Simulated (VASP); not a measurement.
W, 1 atom in the cell. Symmetry: I4/mmm, No. 139, tetragonal system. The conventional cell has a = 3.154 Å, b = 3.154 Å, c = 3.249 Å, α = 90.00°, β = 90.00°, γ = 90.00°. W (site symmetry 4/mmm) has 14 W at 2.76 to 3.25 Å within 3.6 Å.  This cell differs from its parent crystal: strain +0.000 along x and y, +0.030 along z.

```yaml
Program: VASP 6.6.1
Task: single point
Functional: PBEsol
Potentials_or_basis: VASP PAW PBE potentials, release 64 (W_sv)
Cutoff: 520 eV
k_mesh: 26 × 26 × 26
Occupations: gaussian, width 0.15 eV
Spin: no spin polarisation
Dipole_correction: no
Further_INCAR_settings: ALGO = Fast; EDIFF = 1e-06; NBANDS = 13
```

Potentials or basis: VASP PAW PBE potentials, release 64 (W_sv).

Run with:

```sh
$ cat potpaw_PBE.64/W_sv/POTCAR > POTCAR
$ mpirun -np 1 vasp_std > vasp.out
```

Hardware: 1 thread of Oxide Virtual Turin-like Processor (shared host).

Q: Estimate the wall time of this run.

A: It took 7.3 min on 1 thread of Oxide Virtual Turin-like Processor, on a shared host, peak memory 0.33 GiB. Counts: scf iterations 12, k points 1330.
